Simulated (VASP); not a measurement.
Input of a VASP 6.6.1 run:

INCAR

```
PREC     = Accurate       # precision mode
ENCUT    = 520            # plane-wave cutoff, eV
EDIFF    = 1E-6           # SCF threshold, eV
ISMEAR   = 0              # smearing method
SIGMA    = 0.1            # smearing width, eV
LREAL    = F              # projectors in reciprocal space
LASPH    = T              # aspherical terms in the spheres
NELM     = 60             # most SCF steps
ALGO     = Normal         # electronic algorithm
ISIF     = 2              # what is computed and relaxed
LWAVE    = F              # write WAVECAR
LCHARG   = F              # write CHGCAR
LDIPOL   = T            
IDIPOL   = 3            
DIPOL    = 0.5 0.5 0.500
GGA      = PS             # functional
NBANDS   = 66             # bands
KPAR     = 2
```

File KPOINTS:

```
Automatic mesh
0
Gamma
  11 8 1
```

POSCAR

```
HfN
1.0
    3.1830776068      0.0000000000      0.0000000000
    0.0000000000      4.5015515216      0.0000000000
    0.0000000000      0.0000000000     24.5492328204
Hf N
7 7
Direct
    0.5000000000      0.0000000000      0.3055085287
    0.0000000000      0.5000000000      0.3703390191
    0.5000000000      0.0000000000      0.4351695096
    0.0000000000      0.5000000000      0.5000000000
    0.5000000000      0.0000000000      0.5648304904
    0.0000000000      0.5000000000      0.6296609809
    0.5000000000      0.0000000000      0.6944914713
    0.5000000000      0.5000000000      0.3055085287
    0.0000000000      0.0000000000      0.3703390191
    0.5000000000      0.5000000000      0.4351695096
    0.0000000000      0.0000000000      0.5000000000
    0.5000000000      0.5000000000      0.5648304904
    0.0000000000      0.0000000000      0.6296609809
    0.5000000000      0.5000000000      0.6944914713
```

Potentials or basis: VASP PAW PBE potentials, release 64 (Hf_pv, N).

The run is started by

```sh
$ cat potpaw_PBE.64/Hf_pv/POTCAR potpaw_PBE.64/N/POTCAR > POTCAR
$ mpirun -np 2 vasp_std > vasp.out
```

Problem. Predict the band gap on the k mesh.

Solution. Zero (an odd number of electrons rules out a gap without spin polarisation).

Problem. What does it give for the largest force?

Solution. 1.419 eV/Å.

Forces on the atoms (eV/Å):
```
Hf   0.000  0.000  0.980
Hf   0.000  0.000 -1.419
Hf   0.000  0.000 -0.430
Hf   0.000  0.000  0.000
Hf   0.000  0.000  0.430
Hf   0.000  0.000  1.419
Hf   0.000  0.000 -0.980
N    0.000  0.000  1.128
N    0.000  0.000 -0.603
N    0.000  0.000  0.184
N    0.000  0.000  0.000
N    0.000  0.000 -0.184
N    0.000  0.000  0.603
N    0.000  0.000 -1.128
```

Caveat: the PAW data sets were made with another functional, which shifts forces and pressure a little; spin-orbit coupling is left out, which moves the levels of the heavy elements; an odd number of electrons without spin polarisation forces a metal; a magnetic or distorted state may lie lower.

Run time: the PBEsol single point behind this (14 atoms in its input) took 13 min of wall time on 2 MPI ranks of Intel Xeon Platinum 8124M (Skylake/Cascade Lake). The host was shared, so the time is rough.
